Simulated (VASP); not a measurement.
# TaMn2N3 in VASP: further runs

TaMn2N3 is run at these levels: PBE; tasks: single point, relaxation of cell and atoms.

All numbers are computed with VASP 6.6.1; they aren't measurements. Logs are shortened: lines on timing, memory, paths and dates and some standing lists are left out, and cuts for length are marked.

## (1) The cell of the first run

Symmetry: P6/mmm, No. 191, hexagonal system. Conventional cell: a = 4.812 Å, b = 4.812 Å, c = 2.756 Å, α = 90.00°, β = 90.00°, γ = 120.00°. Within 3.2 Å of Ta (site symmetry 6/mmm) lie 6 N at 2.41 Å and 2 Ta at 2.76 Å and 12 Mn at 3.10 Å. Within 2.6 Å of Mn (site symmetry -6m2) lie 6 N at 1.96 Å. N (site symmetry mmm) has 4 Mn at 1.96 Å and 2 Ta at 2.41 Å and 4 N at 2.41 Å within 2.6 Å.

## (2) Single point, PBE

Input file INCAR:

```
SYSTEM = TaMn2N3
  ALGO = Normal
  EDIFF = 1E-7
  ENCUT = 520
  GGA = PE
  ISIF = 2
  ISMEAR = 0
  LASPH = .True.
  LCHARG = .True.
  LELF = .True.
  LREAL = .False.
  LVHAR = .True.
  LWAVE = .False.
  NBANDS = 35
  NELM = 60
  PREC = Accurate
  SIGMA = 0.1
```

Input file KPOINTS:

```
k-points
0
Gamma
  6 6 6
  0 0 0
```

Input file POSCAR:

```
TaMn2N3
1.0
    4.8119011461      0.0000000000      0.0000000000
   -2.4059505731      4.1672286331      0.0000000000
    0.0000000000      0.0000000000      2.7560900361
Ta Mn N
1 2 3
Direct
    0.0000000000      0.0000000000      0.0000000000
    0.3333333333      0.6666666667      0.5000000000
    0.6666666667      0.3333333333      0.5000000000
    0.5000000000      0.0000000000      0.0000000000
    0.0000000000      0.5000000000      0.0000000000
    0.5000000000      0.5000000000      0.0000000000
```

Potentials or basis: VASP PAW PBE potentials, release 64 (Ta_pv, Mn_pv, N).

Run with:

```console
cat potpaw_PBE.64/Ta_pv/POTCAR potpaw_PBE.64/Mn_pv/POTCAR potpaw_PBE.64/N/POTCAR > POTCAR
mpirun -np 1 vasp_std > vasp.out
```

OUTCAR:

```text
SYSTEM = TaMn2N3
   EDIFF = 1E-7
   ENCUT = 520
   GGA = PE
   ISIF = 2
   ISMEAR = 0
   LASPH = .True.
   LREAL = .False.
   NELM = 60
   PREC = Accurate

 ion  position               nearest neighbor table
   1  0.000  0.000  0.000-   4 2.41   4 2.41   6 2.41   6 2.41   5 2.41   5 2.41   3 3.10   3 3.10
                             2 3.10   2 3.10   2 3.10   3 3.10   2 3.10   3 3.10   2 3.10   3 3.10
   2  0.333  0.667  0.500-   5 1.96   5 1.96   4 1.96   4 1.96   6 1.96   6 1.96   3 2.78   3 2.78
                             3 2.78   1 3.10   1 3.10   1 3.10   1 3.10   1 3.10   1 3.10
   3  0.667  0.333  0.500-   5 1.96   5 1.96   4 1.96   4 1.96   6 1.96   6 1.96   2 2.78   2 2.78
                             2 2.78   1 3.10   1 3.10   1 3.10   1 3.10   1 3.10   1 3.10
   4  0.500  0.000  0.000-   2 1.96   3 1.96   2 1.96   3 1.96   1 2.41   1 2.41
   5  0.000  0.500  0.000-   2 1.96   3 1.96   2 1.96   3 1.96   1 2.41   1 2.41
   6  0.500  0.500  0.000-   2 1.96   3 1.96   2 1.96   3 1.96   1 2.41   1 2.41

  LATTYP: Found a hexagonal cell.
 ALAT       =     4.8119011461
 C/A-ratio  =     0.5727653068

  Lattice vectors:

 A1 = (   4.8119011461,   0.0000000000,   0.0000000000)
 A2 = (  -2.4059505731,   4.1672286331,   0.0000000000)
 A3 = (   0.0000000000,   0.0000000000,   2.7560900361)

Analysis of symmetry for initial positions (statically):
=====================================================================
 Subroutine PRICEL returns:
 Original cell was already a primitive cell.

 Routine SETGRP: Setting up the symmetry group for a
 hexagonal supercell.

 Subroutine GETGRP returns: Found 24 space group operations
 (whereof 24 operations were pure point group operations)
 out of a pool of 24 trial point group operations.

The static configuration has the point symmetry D_6h.

Analysis of symmetry for dynamics (positions and initial velocities):
=====================================================================
 Subroutine PRICEL returns:
 Original cell was already a primitive cell.

 Routine SETGRP: Setting up the symmetry group for a
 hexagonal supercell.

 Subroutine GETGRP returns: Found 24 space group operations
 (whereof 24 operations were pure point group operations)
 out of a pool of 24 trial point group operations.

The dynamic configuration has the point symmetry D_6h.

 Subroutine INISYM returns: Found 24 space group operations
 (whereof 24 operations are pure point group operations),
 and found     1 'primitive' translations

----------------------------------------------------------------------------------------

                                     Primitive cell

  volume of cell :      55.2659

  direct lattice vectors                    reciprocal lattice vectors
     4.811901146  0.000000000  0.000000000     0.207818068  0.119983818  0.000000000
    -2.405950573  4.167228633  0.000000000     0.000000000  0.239967635  0.000000000
     0.000000000  0.000000000  2.756090036     0.000000000  0.000000000  0.362832849

  length of vectors
     4.811901146  4.811901146  2.756090036     0.239967635  0.239967635  0.362832849

  position of ions in fractional coordinates (direct lattice)
     0.000000000  0.000000000  0.000000000
     0.333333333  0.666666667  0.500000000
     0.666666667  0.333333333  0.500000000
     0.500000000  0.000000000  0.000000000
     0.000000000  0.500000000  0.000000000
     0.500000000  0.500000000  0.000000000

  ion indices of the primitive-cell ions
   primitive index   ion index
                 1           1
                 2           2
                 3           3
                 4           4
                 5           5
                 6           6

----------------------------------------------------------------------------------------

 KPOINTS: k-points

Automatic generation of k-mesh.
 Grid dimensions read from file:
 generate k-points for:    6    6    6

 Generating k-lattice:

  Cartesian coordinates                     Fractional coordinates (reciprocal lattice)
[... 45 lines left out ...]
 Gauss-broadening in eV      SIGMA  =   0.10
  energy-cutoff  :      520.00
  volume of cell :       55.27
 maximum number of plane-waves:      1500
 NGX is ok and might be reduce to    36
   NGX = 17   NGY = 17   NGZ = 11

 number of electron      51.9999974 magnetization

 Free energy of the ion-electron system (eV)
  ---------------------------------------------------
  ext. energy  EPLUGINS =         0.00000000
  ---------------------------------------------------
  free energy    TOTEN  =       -54.02828841 eV

  energy without entropy =      -53.99043957  energy(sigma->0) =      -54.00936399

 E-fermi :   9.6446     XC(G=0): -13.5656

 val. band max:        9.6437895201   @ k =   0.5000  -0.0000   0.3333
 cond. band min:       9.6645853426   @ k =   0.0000   0.0000   0.5000
 fundamental gap:      0.0207958226
 Fermi energy:         9.6445616224

 k-point     1 :       0.0000    0.0000    0.0000
  band No.  band energies     occupation
      1     -39.2346      2.00000
      2     -39.2057      2.00000
      3     -39.0722      2.00000
      4     -39.0722      2.00000
      5     -38.9645      2.00000
      6     -38.9645      2.00000
[... 27 lines left out ...]
     34      12.5750      0.00000
     35      12.5750      0.00000

 k-point     2 :       0.1667   -0.0000    0.0000
  band No.  band energies     occupation
      1     -39.2329      2.00000
      2     -39.2074      2.00000
      3     -39.0742      2.00000
      4     -39.0668      2.00000
      5     -38.9700      2.00000
      6     -38.9625      2.00000
[... 27 lines left out ...]
     34      12.7415      0.00000
     35      13.2609      0.00000

 k-point     3 :       0.3333   -0.0000    0.0000
  band No.  band energies     occupation
      1     -39.2284      2.00000
      2     -39.2118      2.00000
      3     -39.0780      2.00000
      4     -39.0532      2.00000
      5     -38.9836      2.00000
      6     -38.9588      2.00000
[... 27 lines left out ...]
     34      13.1182      0.00000
     35      13.5116      0.00000
[... 723 lines left out ...]
 k-point    23 :       0.1667   -0.0000    0.5000
  band No.  band energies     occupation
      1     -39.4177      2.00000
      2     -39.3823      2.00000
      3     -39.0481      2.00000
      4     -39.0411      2.00000
      5     -38.9487      2.00000
      6     -38.9415      2.00000
[... 27 lines left out ...]
     34      13.4594      0.00000
     35      14.1004      0.00000

 k-point    24 :       0.3333   -0.0000    0.5000
  band No.  band energies     occupation
      1     -39.4117      2.00000
      2     -39.3884      2.00000
      3     -39.0514      2.00000
      4     -39.0280      2.00000
      5     -38.9620      2.00000
      6     -38.9382      2.00000
[... 27 lines left out ...]
     34      13.8468      0.00000
     35      14.3750      0.00000

 [... further k-points ...]
[... 5 lines left out ...]
  --------------------------------------------------------------------------------------
  -------------------------------------------------------------------------------------
  Total        0.1702205      0.1702205      0.2825678     -0.0000000      0.0000000      0.0000000
  in kB        4.9347494      4.9347494      8.1917325     -0.0000000      0.0000000      0.0000000
  external PRESSURE =       6.0204105 kB  Pullay stress =       0.0000000 kB

 VOLUME and BASIS-vectors are now :
 -----------------------------------------------------------------------------
  energy-cutoff  :      520.00
  volume of cell :       55.27
      direct lattice vectors                 reciprocal lattice vectors
     4.811901146  0.000000000  0.000000000     0.207818068  0.119983818  0.000000000
    -2.405950573  4.167228633  0.000000000     0.000000000  0.239967635  0.000000000
     0.000000000  0.000000000  2.756090036     0.000000000  0.000000000  0.362832849

 POSITION                                       TOTAL-FORCE (eV/Angst)
 -----------------------------------------------------------------------------------
      0.00000      0.00000      0.00000        -0.000000      0.000000     -0.000000
     -0.00000      2.77815      1.37805         0.000000     -0.000000      0.000000
      2.40595      1.38908      1.37805        -0.000000      0.000000     -0.000000
      2.40595      0.00000      0.00000        -0.000000      0.000000     -0.000000
     -1.20298      2.08361      0.00000         0.000000      0.000000     -0.000000
      1.20298      2.08361      0.00000         0.000000      0.000000     -0.000000
 -----------------------------------------------------------------------------------
    total drift:                                0.000000      0.000000     -0.000000

  FREE ENERGIE OF THE ION-ELECTRON SYSTEM (eV)
  ---------------------------------------------------
  free  energy   TOTEN  =       -54.0282884056 eV

  energy  without entropy=      -53.9904395692  energy(sigma->0) =      -54.00936399
```

Run time: 84 s. Hardware: 1 thread of Oxide Virtual Turin-like, shared host; peak memory 0.16 GiB.

Results:

```
Free energy            : -54.0283 eV
Pressure               : 0.6 GPa
Band gap on the k mesh : zero (band 26 reaches 10.15 eV, above the bottom of band 27 at 8.53 eV)
```

Caveat: the k points lie up to 0.38 Å⁻¹ apart; spin-orbit coupling is left out, which moves the levels of the heavy elements; the run has no spin polarisation.

## (3) Relaxation of cell and atoms, PBE

This run uses another cell than the first one, of 9.18 Å³/atom, 0.996 times its volume.

Input file INCAR:

```
SYSTEM = TaMn2N3
ALGO = Normal ; EDIFF = 1E-6
EDIFFG = -0.04 ; ENCUT = 600
GGA = PE ; IBRION = 2
ISIF = 3 ; ISMEAR = 0
LASPH = .True. ; LCHARG = .False.
LREAL = .False. ; LWAVE = .False.
NELM = 80 ; NSW = 90
PREC = Accurate ; SIGMA = 0.1
```

KPOINTS is that of step 2.

POSCAR, as its differences from that of step 2:

```diff
@@ -2,5 +2,5 @@
 1.0
-    4.8119011461      0.0000000000      0.0000000000
-   -2.4059505731      4.1672286331      0.0000000000
-    0.0000000000      0.0000000000      2.7560900361
+    4.7582978545      0.0000000000      0.0000000000
+   -2.3791489273      4.1208068208      0.0000000000
+    0.0000000000      0.0000000000      2.8083046138
 Ta Mn N
```

Potentials or basis: VASP PAW PBE potentials, release 64 (Ta_pv, Mn_pv, N).

Run with:

```console
cat potpaw_PBE.64/Ta_pv/POTCAR potpaw_PBE.64/Mn_pv/POTCAR potpaw_PBE.64/N/POTCAR > POTCAR
mpirun -np 1 vasp_std > vasp.out
```

It took 2.8 min on 1 thread of Oxide Virtual Turin-like, shared host; peak memory 0.2 GiB.

Results (log left out):

```yaml
Free_energy: -54.0334 eV
Relaxed_volume: 9.22 Å³/atom
Relaxed_cell: a = 4.812 Å, b = 4.812 Å, c = 2.759 Å, α = 90.00°, β = 90.00°, γ = 120.00°
Space_group_after_relaxing_to_0.05_Å: P6/mmm (No. 191)
Energy_gained_by_relaxing: 4.5 meV/atom
Ionic_steps: 3
Pressure_after_relaxing: 0.1 GPa
Band_gap_on_the_k_mesh: zero (band 26 reaches 10.14 eV, above the bottom of band 27 at 8.52 eV)
```

The path:
| step | energy change (eV) | largest force (eV/Å) | pressure (GPa) | volume (Å³) |
| --- | --- | --- | --- | --- |
| 1 | 0.0000 | 0.0000 | 0.45 | 55.07 |
| 2 | -0.0256 | 0.0000 | 0.21 | 55.26 |
| 3 | -0.0272 | 0.0000 | 0.13 | 55.32 |

Final structure:
```xyz
6
Lattice="4.8118 0.0000 0.0000 -2.4059 4.1671 0.0000 0.0000 0.0000 2.7589" Properties=species:S:1:pos:R:3 pbc="T T T"
Ta    0.0000    0.0000    2.7589
Mn    0.0000    2.7781    1.3795
Mn    2.4059    1.3890    1.3795
N     2.4059    0.0000    2.7589
N    -1.2029    2.0836    2.7589
N     1.2029    2.0836    2.7589
```

Levels at points of the mesh, in eV from the Fermi level:
```csv
k point,band 24,band 25,band 26,band 27,band 28,band 29
"(0.00, 0.00, 0.00)",-1.58,-1.36,-1.11,-1.11,0.49,1.91
"(0.50, 0.00, 0.00)",-0.90,-0.76,-0.52,0.65,0.67,0.73
"(0.00, 0.00, 0.50)",-0.44,0.02,0.51,0.51,0.74,0.74
"(0.50, 0.00, 0.50)",-1.30,-0.73,-0.17,-0.10,0.86,1.41
```

Caveat: the k points lie up to 0.38 Å⁻¹ apart in the final cell; spin-orbit coupling is left out, which moves the levels of the heavy elements; the run has no spin polarisation.

## (4) Single point, PBE, collinear spin, antiferromagnetic start

This run uses another cell than the first one, of 9.18 Å³/atom, 0.996 times its volume.

Input file INCAR:

```
  PREC = Accurate
  ENCUT = 520
  EDIFF = 1E-7
  ISMEAR = 0
  SIGMA = 0.1
  LREAL = False
  LASPH = True
  NELM = 150
  ALGO = Normal
  ISIF = 2
  LWAVE = False
  LCHARG = False
  ISPIN = 2
  MAGMOM = 0 -4 4 0 0 0
  LORBIT = 11
  LMAXMIX = 4
  GGA = PE
  NBANDS = 39
```

Input file KPOINTS:

```
regular mesh
0
Gamma
  6 6 4
```

Input file POSCAR:

```
TaMn2N3
1.0
    4.7582978545     -0.0000000029      0.0000000000
   -2.3791489247      4.1208068223      0.0000000000
    0.0000000000      0.0000000000      2.8083046138
Ta Mn N
1 2 3
Direct
    0.0000000000      0.0000000000     -0.0000372291
    0.3333333333      0.6666666667      0.4999754503
    0.6666666667      0.3333333333      0.5000398103
    0.5000000259      0.0000000519      0.0000073229
   -0.0000000519      0.4999999741      0.0000073229
    0.5000000259      0.4999999741      0.0000073229
```

Run with:

```console
cat potpaw_PBE.64/Ta_pv/POTCAR potpaw_PBE.64/Mn_pv/POTCAR potpaw_PBE.64/N/POTCAR > POTCAR
mpirun -np 1 vasp_std > vasp.out
```

Wall time 3.5 min (1 thread of Oxide Virtual Turin-like, shared host); peak memory 0.21 GiB.

Results (log left out):

* Free energy: -54.0899 eV
* Pressure: 5.2 GPa
* Band gap on the k mesh: zero (filled and empty bands overlap)
* Net moment: 0.00 μB per cell
* Site moments: Ta +0.00; Mn -1.40, +1.40; N +0.00 μB
* Valence electrons inside the program's atomic spheres: Ta 8.72; Mn 12.01; N 3.73

Stress tensor (GPa, compression positive):
```
7.73 0.00 0.00
0.00 7.73 0.00
0.00 0.00 0.07
```

Levels at points of the mesh, in eV from the Fermi level:
Spin up:
| k point | band 24 | band 25 | band 26 | band 27 | band 28 | band 29 |
| --- | --- | --- | --- | --- | --- | --- |
| (0.00, 0.00, 0.00) | -1.37 | -1.35 | -1.35 | -1.22 | 0.62 | 1.84 |
| (0.50, 0.00, 0.00) | -1.14 | -0.82 | -0.33 | 0.32 | 0.45 | 0.80 |
| (0.00, 0.00, 0.50) | -0.75 | 0.17 | 0.17 | 0.48 | 0.59 | 0.59 |
| (0.50, 0.00, 0.50) | -1.65 | -0.90 | -0.76 | 0.42 | 1.16 | 1.16 |
Spin down:
| k point | band 22 | band 23 | band 24 | band 25 | band 26 | band 27 | band 28 | band 29 | band 30 | band 31 |
| --- | --- | --- | --- | --- | --- | --- | --- | --- | --- | --- |
| (0.00, 0.00, 0.00) | -2.19 | -1.37 | -1.37 | -1.35 | -1.35 | -1.22 | 0.62 | 1.84 | 1.84 | 2.28 |
| (0.50, 0.00, 0.00) | -1.84 | -1.61 | -1.14 | -0.82 | -0.33 | 0.32 | 0.45 | 0.80 | 1.40 | 2.18 |
| (0.00, 0.00, 0.50) | -1.92 | -1.65 | -0.75 | 0.17 | 0.17 | 0.48 | 0.59 | 0.59 | 1.24 | 1.24 |
| (0.50, 0.00, 0.50) | -2.71 | -2.44 | -1.65 | -0.90 | -0.76 | 0.42 | 1.16 | 1.16 | 1.44 | 2.31 |

Caveat: the k points lie up to 0.56 Å⁻¹ apart; spin-orbit coupling is left out, which moves the levels of the heavy elements. With open d or f shells a metallic result of PBE can be an artefact of self-interaction; +U or a hybrid may open a gap.

## (5) Single point, PBE

Input file INCAR:

```
ALGO = Normal ; EDIFF = 1E-7
ENCUT = 520 ; GGA = PE
ISIF = 2 ; ISMEAR = 0
LASPH = T ; LCHARG = F
LREAL = F ; LWAVE = F
NBANDS = 35 ; NELM = 60
PREC = Accurate ; SIGMA = 0.1
```

Input file KPOINTS:

```
k-points
0
Gamma
  12 12 14
```

Input file POSCAR:

```
TaMn2N3
1.0
    4.8036651035      0.0000000000      0.0000000000
   -2.4018325518      4.1600960109      0.0000000000
    0.0000000000      0.0000000000      2.7638844614
Ta Mn N
1 2 3
Direct
    0.0000000000      0.0000000000      0.0000000000
    0.3333333333      0.6666666667      0.5000000000
    0.6666666667      0.3333333333      0.5000000000
    0.5000000000      0.0000000000      0.0000000000
    0.0000000000      0.5000000000      0.0000000000
    0.5000000000      0.5000000000      0.0000000000
```

Run with:

```console
cat potpaw_PBE.64/Ta_pv/POTCAR potpaw_PBE.64/Mn_pv/POTCAR potpaw_PBE.64/N/POTCAR > POTCAR
mpirun -np 1 vasp_std > vasp.out
```

Wall time 10 min (1 thread of Oxide Virtual Turin-like, shared host); peak memory 0.34 GiB.

Results (log left out):

```yaml
Free_energy: -53.9741 eV
Pressure: 0.7 GPa
Band_gap_on_the_k_mesh: zero (band 26 reaches 10.18 eV, above the bottom of band 27 at 8.53 eV)
```

Stress tensor (GPa, compression positive):
```
0.56 0.00 0.00
0.00 0.56 0.00
0.00 0.00 1.11
```

Levels at points of the mesh, in eV from the Fermi level:
```tsv
k point	band 23	band 24	band 25	band 26	band 27	band 28	band 29	band 30
(0.00, 0.00, 0.00)	-1.58	-1.58	-1.34	-1.11	-1.11	0.53	1.94	1.94
(0.50, 0.00, 0.00)	-1.21	-0.90	-0.73	-0.52	0.64	0.66	0.74	1.16
(0.00, 0.00, 0.50)	-0.81	-0.45	0.03	0.54	0.54	0.74	0.74	0.81
(0.50, 0.00, 0.50)	-2.19	-1.27	-0.73	-0.18	-0.11	0.89	1.42	1.74
```

Caveat: spin-orbit coupling is left out, which moves the levels of the heavy elements; the run has no spin polarisation. With open d or f shells a metallic result of PBE can be an artefact of self-interaction; +U or a hybrid may open a gap.

## (6) The runs side by side

| task | spin | cell | k mesh | cutoff (eV) | gap on the mesh (eV) | pressure (GPa) |
| --- | --- | --- | --- | --- | --- | --- |
| single point | off | a = 4.812, b = 4.812, c = 2.756 Å, angles 90.0, 90.0, 120.0°, 6 atoms | 6 × 6 × 6 | 520 | none | 0.6 |
| relaxation of cell and atoms | off | relaxed from a = 4.758, b = 4.758, c = 2.808 Å, angles 90.0, 90.0, 120.0°, 6 atoms | 6 × 6 × 6 | 600 | none | 0.1 |
| single point | collinear, antiferromagnetic start | a = 4.758, b = 4.758, c = 2.808 Å, angles 90.0, 90.0, 120.0°, 6 atoms | 6 × 6 × 4 | 520 | none | 5.2 |
| single point | off | a = 4.804, b = 4.804, c = 2.764 Å, angles 90.0, 90.0, 120.0°, 6 atoms | 12 × 12 × 14 | 520 | none | 0.7 |

Alike in all rows: level PBE; potentials or basis VASP PAW PBE potentials, release 64 (Ta_pv, Mn_pv, N); smearing gaussian 0.1 eV.

Caveats: some runs use coarse meshes; spin-orbit coupling is left out, which moves the levels of the heavy elements.

Total energies depend on the potentials used, so only differences within one code and one set of settings carry meaning.
